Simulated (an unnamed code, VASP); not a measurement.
**BaMo3: VASP beside the unnamed code**

```
CELL_PARAMETERS angstrom
6.20451 0.00000 0.00000
-3.10226 5.37327 0.00000
0.00000 0.00000 4.98008
ATOMIC_POSITIONS crystal
Ba 0.33333 0.66667 0.25000
Ba 0.66667 0.33333 0.75000
Mo 0.83300 0.66600 0.25000
Mo 0.16700 0.83300 0.75000
Mo 0.33400 0.16700 0.25000
Mo 0.16700 0.33400 0.75000
Mo 0.83300 0.16700 0.25000
Mo 0.66600 0.83300 0.75000
```

Alike in both runs: task relaxation of cell and atoms; functional PBE; k mesh 3 × 3 × 4; occupations gaussian, width 0.1 eV; no spin polarisation.

|  | VASP | unnamed code |
| --- | --- | --- |
| version | VASP 6.6.1 | unnamed code |
| potentials or method | VASP PAW PBE potentials, release 64 (Ba_sv, Mo_sv), cutoff 600 eV | scalar-relativistic, plane waves, PAW |
| valence electrons in the cell | 104 | 104 |

The unnamed code gave:

- gap on the k mesh at the Fermi level, each at its own relaxed structure (eV): none
- relaxed volume (Å³/atom): 27.86
- relaxed length of the cell vector where the two differ most in proportion (Å): 7.757

Task: What did VASP give for the same quantities?

Result: gap on the k mesh at the Fermi level, each at its own relaxed structure (eV): none; relaxed volume (Å³/atom): 27.71; relaxed length of the cell vector where the two differ most in proportion (Å): 7.732.

A gap of «none» marks a metal or a gap that the smearing closes.

The k mesh is coarse, so the values compare programs but aren't converged. Spin-orbit coupling is off throughout. Noted on VASP's run: the volume moved by over 15 %.

Cost of the runs:

- unnamed code: 61 s of wall time on 1 thread of an Intel Xeon 6975P-C (Granite Rapids), started by `dft run input.yaml --threads 1 --pin off --max-ram 2560MiB --backend cpu --events-out ev --progress --plain --runs-dir out`.

Each run was timed once on a host shared with other jobs, which can slow it. The unnamed code's time covers its whole relaxation, of 14 steps. The unnamed code was a development build.
